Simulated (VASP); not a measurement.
# SbSe5 (Immm) in VASP: notebook

The runs below take SbSe5 through single point, with PBE.

Program: VASP 6.6.1. These are calculated values, not measurements. Logs are shortened: lines on timing, memory, paths and dates and some standing lists are left out, and cuts for length are marked.

## Step 1: The cell of the first run

The structure is orthorhombic, space group Immm (No. 71). Conventional cell: a = 5.198 Å, b = 7.572 Å, c = 8.892 Å, α = 90.00°, β = 90.00°, γ = 90.00°. Sb (site symmetry mmm) has 6 Se at 2.60 to 2.85 Å within 3.4 Å. Se (site symmetry m) has 4 Se at 2.65 to 3.54 Å and 1 Sb at 2.85 Å within 3.6 Å. Se (site symmetry mmm) has 2 Sb at 2.60 Å and 4 Se at 3.01 Å within 3.4 Å.

The cell was generated, and may not be a known phase.

## Step 2: Single point, PBE

INCAR

```
SYSTEM = SbSe5
ALGO     = Normal         ! electronic algorithm
EDIFF    = 1E-6           ! SCF threshold, eV
ENCUT    = 500            ! plane-wave cutoff, eV
GGA      = PE             ! functional
GGA_COMPAT= .False.      
ISIF     = 2              ! what is computed and relaxed
ISMEAR   = 0              ! smearing method
LASPH    = .True.         ! aspherical terms in the spheres
LCHARG   = .False.        ! write CHGCAR
LREAL    = .False.        ! projectors in reciprocal space
LWAVE    = .False.        ! write WAVECAR
NBANDS   = 26             ! bands
NELM     = 120            ! most SCF steps
PREC     = Accurate       ! precision mode
SIGMA    = 0.1            ! smearing width, eV
```

KPOINTS

```
k-points
0
Gamma
  4 4 4
  0 0 0
```

POSCAR

```
SbSe5
1.0
   -2.5991219758      3.7862125804      4.4461638610
    2.5991219758     -3.7862125804      4.4461638610
    2.5991219758      3.7862125804     -4.4461638610
Sb Se
1 5
Direct
    0.5000000000      0.0000000000      0.5000000000
    0.0076559581      0.7739278969      0.2337280611
    0.4598001642      0.2260721031      0.2337280611
    0.9923440419      0.2260721031      0.7662719389
    0.5401998358      0.7739278969      0.7662719389
    0.5000000000      0.5000000000      0.0000000000
```

Potentials or basis: VASP PAW PBE potentials, release 64 (Sb, Se).

The run is started by

```console
> cat potpaw_PBE.64/Sb/POTCAR potpaw_PBE.64/Se/POTCAR > POTCAR
> mpirun -np 1 vasp_std > vasp.out
```

OUTCAR:

```text
SYSTEM = SbSe5
   EDIFF = 1E-6
   ENCUT = 500
   GGA = PE
   ISIF = 2
   ISMEAR = 0
   LASPH = .True.
   LREAL = .False.
   NELM = 120
   PREC = Accurate

 ion  position               nearest neighbor table
   1  0.500  0.000  0.500-   6 2.60   6 2.60   2 2.85   4 2.85   3 2.85   5 2.85
   2  0.008  0.774  0.234-   4 2.65   4 2.65   1 2.85
   3  0.460  0.226  0.234-   5 2.65   5 2.65   1 2.85
   4  0.992  0.226  0.766-   2 2.65   2 2.65   1 2.85
   5  0.540  0.774  0.766-   3 2.65   3 2.65   1 2.85
   6  0.500  0.500  0.000-   1 2.60   1 2.60

  LATTYP: Found a body centered orthorhombic cell.
 ALAT       =     5.1982439516
 B/A-ratio  =     1.4567275471
 C/A-ratio  =     1.7106407096

  Lattice vectors:

 A1 = (  -2.5991219758,   3.7862125804,   4.4461638610)
 A2 = (   2.5991219758,  -3.7862125804,   4.4461638610)
 A3 = (   2.5991219758,   3.7862125804,  -4.4461638610)

Analysis of symmetry for initial positions (statically):
=====================================================================
 Subroutine PRICEL returns:
 Original cell was already a primitive cell.

 Routine SETGRP: Setting up the symmetry group for a
 body centered orthorhombic supercell.

 Subroutine GETGRP returns: Found  8 space group operations
 (whereof  8 operations were pure point group operations)
 out of a pool of  8 trial point group operations.

The static configuration has the point symmetry D_2h.

Analysis of symmetry for dynamics (positions and initial velocities):
=====================================================================
 Subroutine PRICEL returns:
 Original cell was already a primitive cell.

 Routine SETGRP: Setting up the symmetry group for a
 body centered orthorhombic supercell.

 Subroutine GETGRP returns: Found  8 space group operations
 (whereof  8 operations were pure point group operations)
 out of a pool of  8 trial point group operations.

The dynamic configuration has the point symmetry D_2h.

 Subroutine INISYM returns: Found  8 space group operations
 (whereof  8 operations are pure point group operations),
 and found     1 'primitive' translations

----------------------------------------------------------------------------------------

                                     Primitive cell

  volume of cell :     175.0157
[... 89 lines left out ...]
   NELM   =    120;   NELMIN=  2; NELMDL= -5     # of ELM steps
   EDIFF  = 0.1E-05   stopping-criterion for ELM
   LREAL  =      F    real-space projection
   EDIFFG = 0.1E-04   stopping-criterion for IOM
   NSW    =      0    number of steps for IOM
   IBRION =     -1    ionic relax: 0-MD 1-quasi-New 2-CG
   NFREE  =      0    steps in history (QN), initial steepest desc. (CG)
   ISIF   =      2    stress and relaxation
   ISYM   =      2    0-nonsym 1-usesym 2-fastsym
   POTIM  = 0.5000    time-step for ionic-motion
   TEBEG  =    0.0;   TEEND  =   0.0 temperature during run
   PSTRESS=    0.0 pullay stress
   NELECT =      35.0000    total number of electrons
   NUPDOWN=      -1.0000    fix difference up-down
   EMIN   =  10.00;   EMAX   =-10.00  energy-range for DOS
   EFERMI =   0.00;   METHOD = LEGACY
   ISMEAR =     0;   SIGMA  =   0.10  broadening in eV -4-tet -1-fermi 0-gaus
   EFERMI_NEDOS =   21; number of points for ismear=-14 and -15
   IALGO  =     38    algorithm
   IMIX   =      4    mixing-type and parameters
     AMIX     =   0.40;   BMIX     =  1.00
     AMIX_MAG =   1.60;   BMIX_MAG =  1.00
  volume/ion in A,a.u.               =      29.17       196.84
  Fermi-wavevector in a.u.,A,eV,Ry     =   0.957352  1.809134 12.470060  0.916524
  Thomas-Fermi vector in A             =   2.086363
   LORBIT       =      0    0 simple, 1 ext, 2 COOP (PROOUT), +10 PAW based schemes
   GGA     = PE    functional components
   LHFCALC =     F    Hartree Fock is set to
   AEXX    =    0.0000 exact exchange contribution
   IVDW    =     0    specifies the selected vdW correction
   LEPSILON=     F    determine dielectric tensor
   LRPA    =     F    only Hartree local field effects (RPA)
 non-spin polarized calculation
 Gauss-broadening in eV      SIGMA  =   0.10
  energy-cutoff  :      500.00
  volume of cell :      175.02
 maximum number of plane-waves:      4477
 NGX is ok and might be reduce to    48
   NGX = 23   NGY = 23   NGZ = 23

 number of electron      35.0000001 magnetization

 Free energy of the ion-electron system (eV)
  ---------------------------------------------------
  ext. energy  EPLUGINS =         0.00000000
  ---------------------------------------------------
  free energy    TOTEN  =       -20.48278333 eV

  energy without entropy =      -20.46168308  energy(sigma->0) =      -20.47223321

 E-fermi :   2.8048     XC(G=0):  -8.5829

 val. band max:        2.6843833067   @ k =  -0.2500   0.2500   0.2500
 cond. band min:       2.8062966850   @ k =   0.0000   0.0000   0.0000
 fundamental gap:      0.1219133783
 Fermi energy:         2.8048155133

 k-point     1 :       0.0000    0.0000    0.0000
  band No.  band energies     occupation
      1     -12.2452      2.00000
      2     -10.8808      2.00000
      3      -9.9535      2.00000
      4      -8.2541      2.00000
      5      -8.0677      2.00000
      6      -5.4601      2.00000
[... 511 lines left out ...]
     25       8.5152      0.00000
     26      10.0022      0.00000

------------------------ aborting loop because EDIFF is reached ----------------------------------------

  FORCE on cell =-STRESS in cart. coord.  units (eV):
  Direction    XX          YY          ZZ          XY          YZ          ZX
  --------------------------------------------------------------------------------------
  -------------------------------------------------------------------------------------
  Total        5.9961653     -1.8930481     -1.5446363      0.0000000      0.0000000      0.0000000
  in kB       54.8917491    -17.3298627    -14.1403350      0.0000000      0.0000000      0.0000000
  external PRESSURE =       7.8071838 kB  Pullay stress =       0.0000000 kB

 VOLUME and BASIS-vectors are now :
 -----------------------------------------------------------------------------
  energy-cutoff  :      500.00
  volume of cell :      175.02
      direct lattice vectors                 reciprocal lattice vectors
    -2.599121976  3.786212580  4.446163861     0.000000000  0.132058090  0.112456494
     2.599121976 -3.786212580  4.446163861     0.192372657  0.000000000  0.112456494
     2.599121976  3.786212580 -4.446163861     0.192372657  0.132058090  0.000000000

 POSITION                                       TOTAL-FORCE (eV/Angst)
 -----------------------------------------------------------------------------------
      0.00000      3.78621      0.00000        -0.000000     -0.000000      0.000000
      2.59912     -2.01632      2.43586         0.000000     -0.111729      0.064902
      0.00000      1.76989      2.01031        -0.000000     -0.111729     -0.064902
      0.00000      5.80254      2.01031         0.000000      0.111729     -0.064902
      2.59912      2.01632      2.43586         0.000000      0.111729      0.064902
      0.00000      0.00000      4.44616         0.000000     -0.000000      0.000000
 -----------------------------------------------------------------------------------
    total drift:                                0.000000      0.000000     -0.000000

  FREE ENERGIE OF THE ION-ELECTRON SYSTEM (eV)
  ---------------------------------------------------
  free  energy   TOTEN  =       -20.4827833340 eV

  energy  without entropy=      -20.4616830829  energy(sigma->0) =      -20.47223321
```

OSZICAR:

```text
N       E                     dE             d eps       ncg     rms          rms(c)
DAV:   1     0.198328716838E+03    0.19833E+03   -0.13046E+04   936   0.106E+03
DAV:   2    -0.300079742061E+01   -0.20133E+03   -0.19357E+03  1258   0.184E+02
DAV:   3    -0.204140938365E+02   -0.17413E+02   -0.17164E+02  1186   0.616E+01
DAV:   4    -0.206876767896E+02   -0.27358E+00   -0.27272E+00  1170   0.868E+00
DAV:   5    -0.206915776177E+02   -0.39008E-02   -0.38970E-02  1156   0.108E+00    0.747E+00
DAV:   6    -0.204929622775E+02    0.19862E+00   -0.36939E-01  1072   0.265E+00    0.462E+00
DAV:   7    -0.204840106424E+02    0.89516E-02   -0.13612E-01  1078   0.170E+00    0.158E+00
DAV:   8    -0.204826698077E+02    0.13408E-02   -0.26921E-02  1124   0.819E-01    0.385E-01
DAV:   9    -0.204825855675E+02    0.84240E-04   -0.41204E-03   984   0.314E-01    0.178E-01
DAV:  10    -0.204827444127E+02   -0.15885E-03   -0.59778E-04  1048   0.128E-01    0.342E-02
DAV:  11    -0.204827692581E+02   -0.24845E-04   -0.68166E-05  1086   0.445E-02    0.160E-02
DAV:  12    -0.204827808907E+02   -0.11633E-04   -0.15010E-05  1018   0.197E-02    0.573E-03
DAV:  13    -0.204827831805E+02   -0.22898E-05   -0.28392E-06   962   0.825E-03    0.224E-03
DAV:  14    -0.204827833340E+02   -0.15354E-06   -0.60309E-07   610   0.398E-03
   1 F= -.20482783E+02 E0= -.20472233E+02  d E =-.211003E-01
```

stdout:

```text
POSCAR found type information on POSCAR SbSe
 POSCAR found :  2 types and       6 ions
 scaLAPACK will be used
 LDA part: xc-table for (Slater+PW92), standard interpolation
 POSCAR, INCAR and KPOINTS ok, starting setup
 FFT: planning ... GRIDC
 FFT: planning ... GRID_SOFT
 FFT: planning ... GRID
 WAVECAR not read
 entering main loop
```

Run time: 88 s. Hardware: 1 thread of Intel Xeon (Emerald Rapids), shared host; peak memory 0.34 GiB.

Results:

| Quantity | Value |
| --- | --- |
| Free energy | -20.4828 eV |
| Pressure | 0.8 GPa |
| Largest force | 0.129 eV/Å |
| Band gap on the k mesh | zero (an odd number of electrons rules out a gap without spin polarisation) |

Forces in eV/Å, atoms in the order of the input:
```
Sb   0.000  0.000  0.000
Se   0.000 -0.112  0.065
Se   0.000 -0.112 -0.065
Se   0.000  0.112 -0.065
Se   0.000  0.112  0.065
Se   0.000  0.000  0.000
```

Caveat: the stress differs along the axes, from -2 to 5 GPa; spin-orbit coupling is left out, which moves the levels of the heavy elements; an odd number of electrons without spin polarisation forces a metal; a magnetic or distorted state may lie lower.

## Step 3: Single point, PBE

This run uses another cell than the first one, of 23.57 Å³/atom.

INCAR

```
PREC = Accurate ; ENCUT = 500
EDIFF = 1E-6 ; ISMEAR = 0
SIGMA = 0.2 ; LREAL = False
LASPH = True ; NELM = 120
ALGO = Normal ; ISIF = 2
LWAVE = False ; LCHARG = False
GGA = PE ; NBANDS = 26
GGA_COMPAT = False
```

KPOINTS

```
regular mesh
0
Gamma
  4 4 4
```

POSCAR

```
SbSe5
1.0
   -1.7565351410      3.6640809538      5.4923409383
    1.7565351410     -3.6640809538      5.4923409383
    1.7565351410      3.6640809538     -5.4923409383
Sb Se
1 5
Direct
    0.0000000000      0.0000000000      0.0000000000
    0.5647197542      0.3354819876      0.2292377666
    0.4352802458      0.6645180124      0.7707622334
    0.8937557790      0.6645180124      0.2292377666
    0.1062442210      0.3354819876      0.7707622334
    0.5000000000      0.0000000000      0.5000000000
```

Potentials or basis: VASP PAW PBE potentials, release 64 (Sb, Se).

The run is started by

```console
> cat potpaw_PBE.64/Sb/POTCAR potpaw_PBE.64/Se/POTCAR > POTCAR
> mpirun -np 1 vasp_std > vasp.out
```

Wall time 1.7 min (1 thread of Intel Xeon (Emerald Rapids), shared host); peak memory 0.36 GiB.

The run converged. Its results:

| Quantity | Value |
| --- | --- |
| Free energy | -19.9166 eV |
| Pressure | -0.1 GPa |
| Largest force | 0.020 eV/Å |
| Band gap on the k mesh | zero (an odd number of electrons rules out a gap without spin polarisation) |

Forces on the atoms (eV/Å):
```
Sb   0.000  0.000  0.000
Se   0.000  0.014  0.015
Se   0.000 -0.014 -0.015
Se   0.000  0.014 -0.015
Se   0.000 -0.014  0.015
Se   0.000  0.000  0.000
```

Levels at points of the mesh, in eV from the Fermi level:
```csv
k point,band 14,band 15,band 16,band 17,band 18,band 19,band 20,band 21
"(0.00, 0.00, 0.00)",-2.01,-1.51,-1.06,0.25,1.23,1.28,1.38,1.42
"(0.50, 0.00, 0.00)",-1.74,-0.90,-0.67,-0.37,0.39,1.06,1.84,2.03
"(0.00, 0.50, 0.00)",-2.26,-1.44,-0.94,-0.60,-0.30,-0.18,0.66,0.68
"(0.50, 0.50, 0.00)",-2.63,-2.03,-1.74,-1.38,-0.40,-0.40,0.91,1.63
"(0.50, 0.50, 0.50)",-1.82,-0.06,0.12,0.25,0.33,0.80,0.80,0.81
```

Caveat: the k points lie up to 0.47 Å⁻¹ apart, too coarse for converged energies and pressures of a metal; spin-orbit coupling is left out, which moves the levels of the heavy elements; an odd number of electrons without spin polarisation forces a metal; a magnetic or distorted state may lie lower.

(Part 1 of 2 ends here.)

The gap in the log of VASP goes by the Fermi energy; the results here count the filled bands.